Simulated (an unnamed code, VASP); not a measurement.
**Two plane-wave programs on BN**

File POSCAR:

```
BN
1.0
    1.1790095309      0.6807014700      3.7553636911
   -1.1790095309      0.6807014700      3.7553636911
    0.0000000000     -1.3614029401      3.7553636911
B N
1 1
Direct
    0.0000000000      0.0000000000      0.0000000000
    0.5000000000      0.5000000000      0.5000000000
```

File INCAR.step1:

```
SYSTEM = BN
ALGO = Normal
EDIFF = 1E-4
ENCUT = 600
GGA = PE
ISMEAR = 0
LASPH = .TRUE.
LCHARG = .FALSE.
LREAL = .FALSE.
LWAVE = .TRUE.
NELM = 80
PREC = Accurate
SIGMA = 0.1
```

File INCAR.step2:

```
SYSTEM = BN
ALGO = Normal
EDIFF = 1E-6
EDIFFG = -0.04
ENCUT = 600
IBRION = 2
ISIF = 3
ISMEAR = 0
ISTART = 1
LASPH = .TRUE.
LCHARG = .FALSE.
LMIXTAU = .TRUE.
LREAL = .FALSE.
LWAVE = .FALSE.
METAGGA = R2SCAN
NELM = 80
NSW = 90
PREC = Accurate
SIGMA = 0.1
```

File KPOINTS:

```
k-points
0
G
  12 12 12
  0 0 0
```

Input for the unnamed code:

```yaml
crystal:
  lattice:
    - [1.1790095309, 0.68070147, 3.7553636911]
    - [-1.1790095309, 0.68070147, 3.7553636911]
    - [0.0, -1.3614029401, 3.7553636911]
  atoms:
    - { symbol: B, position: [0.0, 0.0, 0.0] }
    - { symbol: "N", position: [0.5, 0.5, 0.5] }
basis:
  ecutwfc: 500
kpoints:
  mp_grid: { grid: [12, 12, 12] }
hamiltonian:
  xc: r2scan
scf:
  occupations: { method: gaussian, width: 0.1 }
  lower_state_search: "off"
output:
  forces: true
  stress: true
  eigenvalues: true
relax:
  adjacent_minimum: "off"
  f_tol: 0.04
  max_steps: 70
  cell: { stress_tol: 0.4 }
```

Alike in both runs: task relaxation of cell and atoms; functional r2SCAN; k mesh 12 × 12 × 12; occupations gaussian, width 0.1 eV; no spin polarisation.

|  | VASP | unnamed code |
| --- | --- | --- |
| version | VASP 6.6.1 | unnamed code |
| potentials or method | VASP PAW PBE potentials, release 64 (B, N) | scalar-relativistic, plane waves, PAW |
| plane-wave cutoff (eV) | 600 | 500 |
| valence electrons in the cell | 8 | 8 |

The unnamed code gave:

```
gap on the k mesh at the Fermi level, each at its own relaxed structure (eV)  : none
relaxed volume (Å³/atom)                                                      : 9.44
relaxed length of the cell vector where the two differ most in proportion (Å) : 6.752
```

**Question.** Estimate VASP's values.

**Answer.** gap on the k mesh at the Fermi level, each at its own relaxed structure (eV): none; relaxed volume (Å³/atom): 7.48; relaxed length of the cell vector where the two differ most in proportion (Å): 5.181.

VASP's potentials were made for PBE, not for r2SCAN. A gap of «none» marks a metal or a gap that the smearing closes. One of these differences is far larger than is usual between the two programs; its cause wasn't traced.

Noted on VASP's run: the volume moved by over 15 %.

How long it took:

- unnamed code: 163 s of wall time on 1 thread of an Arm Neoverse V2, started by `dft run input.yaml --threads 1 --pin off --max-ram 3072MiB --backend cpu --events-out ev --progress --plain --runs-dir out`.

Each time is that of a single run on a shared host, so it is rough. The unnamed code's time covers its whole relaxation, of 30 steps. The unnamed code was a development build. These times show the scale of the cost.
